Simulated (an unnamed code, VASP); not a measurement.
**BaTiO3 in VASP and in the unnamed code**

Contents of INCAR:

```
PREC = Accurate
ENCUT = 600
EDIFF = 1E-6
ISMEAR = 0
SIGMA = 0.1
LREAL = F
LASPH = T
NELM = 60
ALGO = Normal
ISIF = 3
LWAVE = F
LCHARG = F
GGA = PE
IBRION = 2
NSW = 80
EDIFFG = -0.025
```

KPOINTS

```
Automatic mesh
0
Gamma
  4 4 2
```

File POSCAR:

```
BaTiO3
1.0
   -2.9151963960     -1.5718564708     -2.3823843903
   -0.0783849896      3.1855441040     -2.3164919175
    5.7923846951     -3.3027913360     -4.6070022297
Ba Ti O
2 2 6
Direct
    1.0201536101      1.0044544302      0.9971130220
    0.9819235064      0.9913626707      0.4883249099
    0.4807099271      0.4700560005      0.7401939517
    0.4857614271      0.4804597020      0.2538315147
    0.5109117459      0.0083736557      0.7535411567
    0.4935481562      0.0352044082      0.2449814357
    0.5113030498      0.4947898514      0.5210025160
    0.5005054781      0.5219458808      0.0067391563
    0.0197751407      0.5286639263      0.7533746075
    0.0380078585      0.5072893740      0.2621976793
```

Input for the unnamed code:

```yaml
crystal:
  lattice:
    - [-2.915196396, -1.5718564708, -2.3823843903]
    - [-0.0783849896, 3.185544104, -2.3164919175]
    - [5.7923846951, -3.302791336, -4.6070022297]
  atoms:
    - { symbol: Ba, position: [1.0201536101, 1.0044544302, 0.997113022] }
    - { symbol: Ba, position: [0.9819235064, 0.9913626707, 0.4883249099] }
    - { symbol: Ti, position: [0.4807099271, 0.4700560005, 0.7401939517] }
    - { symbol: Ti, position: [0.4857614271, 0.480459702, 0.2538315147] }
    - { symbol: O, position: [0.5109117459, 0.0083736557, 0.7535411567] }
    - { symbol: O, position: [0.4935481562, 0.0352044082, 0.2449814357] }
    - { symbol: O, position: [0.5113030498, 0.4947898514, 0.521002516] }
    - { symbol: O, position: [0.5005054781, 0.5219458808, 0.0067391563] }
    - { symbol: O, position: [0.0197751407, 0.5286639263, 0.7533746075] }
    - { symbol: O, position: [0.0380078585, 0.507289374, 0.2621976793] }
basis:
  ecutwfc: 420
kpoints:
  mp_grid: { grid: [4, 4, 2] }
hamiltonian:
  xc: pbe
scf:
  occupations: { method: gaussian, width: 0.1 }
  lower_state_search: "off"
output:
  forces: true
  stress: true
  eigenvalues: true
relax:
  adjacent_minimum: "off"
  f_tol: 0.025
  max_steps: 60
  cell: { stress_tol: 0.25 }
```

Change from the starting cell: cell x2, atoms moved at random (sigma 0.05 Å) and cell strained at random (1.5 %), then relaxed without symmetry.

Alike in both runs: task relaxation of cell and atoms; functional PBE; k mesh 4 × 4 × 2; occupations gaussian, width 0.1 eV; no spin polarisation.

```csv
,VASP,unnamed code
version,VASP 6.6.1,unnamed code
potentials or method,"VASP PAW PBE potentials, release 64 (Ba_sv, Ti_sv, O)","scalar-relativistic, plane waves, PAW"
plane-wave cutoff (eV),600,420
valence electrons in the cell,80,80
```

```tsv
	VASP	unnamed code	unnamed code less VASP
gap on the k mesh at the Fermi level, each at its own relaxed structure (eV)	2.56	2.63	+0.074
relaxed volume (Å³/atom)	13.53	13.39	-0.142
relaxed length of the cell vector where the two differ most in proportion (Å)	4.092	4.070	-0.0224
```

Neither program's run includes spin-orbit coupling.

Run times:

|  | VASP | unnamed code |
| --- | --- | --- |
| wall time | not given | 145 s |
| run on | 1 core | 1 thread |
| processor | Intel Xeon 6975P-C (Granite Rapids) | Intel Xeon Platinum 8375C (Ice Lake) |
| launch command | `mpirun -np 1 vasp_std > vasp.out` | `dft run input.yaml --threads 1 --pin off --max-ram 2560MiB --backend cpu --events-out ev --progress --plain --runs-dir out` |

Each time is that of a single run on a shared host, so it is rough. The unnamed code's time covers its whole relaxation, of 8 steps. The unnamed code was a development build. These times show the scale of the cost.
